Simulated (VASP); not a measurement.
**Te2HPt: single point with PBE+D3(BJ)**

System: Te2HPt, a slab with vacuum.

```
CELL_PARAMETERS angstrom
3.97349 0.00000 0.00000
-1.98675 3.44115 0.00000
0.00000 0.00000 19.91673
ATOMIC_POSITIONS crystal
Te 0.66667 0.33333 0.20084
Te 0.33333 0.66667 0.34226
Pt 0.00000 0.00000 0.27155
H 0.66667 0.33333 0.46778
```

```json
{"Program": "VASP 6.6.1", "Task": "single point", "Functional": "PBE", "Dispersion": "D3(BJ)", "Potentials or basis": "VASP PAW PBE potentials, release 64 (Te, Pt, H)", "Cutoff": "400 eV", "k mesh": "9 × 9 × 1", "Occupations": "gaussian, width 0.05 eV", "Spin": "collinear spin", "Starting moments": "[0.0, 0.0, 0.0, 1.0] μB", "Dipole correction": "yes", "Further INCAR settings": "ALGO = Normal; EDIFF = 1e-06; NBANDS = 24; NELMDL = -8"}
```

```
Largest force                                         : 0.139 eV/Å
Band gap on the k mesh                                : 0.46 eV (least direct gap 0.81 eV)
Net moment                                            : 1.00 μB per cell
Site moments                                          : Te +0.03, +0.02; Pt +0.02; H +0.36 μB
Valence electrons inside the program's atomic spheres : Te 3.34, 3.33; Pt 9.38; H 0.38
Dispersion energy per atom                            : -0.278 eV
```

Forces in eV/Å, atoms in the order of the input:
```
Te   0.000  0.000  0.014
Te   0.000  0.000  0.075
Pt   0.000  0.000  0.050
H    0.000  0.000 -0.139
```

Levels at points of the mesh, in eV from the valence-band top:
Spin up:
```tsv
k point	band 8	band 9	band 10	band 11	band 12	band 13	band 14	band 15	band 16	band 17
(0.00, 0.00, 0.00)	-3.18	-1.90	-0.38	-0.02	-0.02	2.33	2.33	3.90	4.35	4.61
```
Spin down:
| k point | band 8 | band 9 | band 10 | band 11 | band 12 | band 13 | band 14 | band 15 |
| --- | --- | --- | --- | --- | --- | --- | --- | --- |
| (0.00, 0.00, 0.00) | -2.09 | -1.03 | 0.00 | 0.00 | 1.62 | 2.35 | 2.35 | 3.93 |

It took 10 min on 1 thread of Intel Xeon 8259CL, on a shared host, peak memory 0.46 GiB.

Caveat: spin-orbit coupling is left out, which moves the levels of the heavy elements.
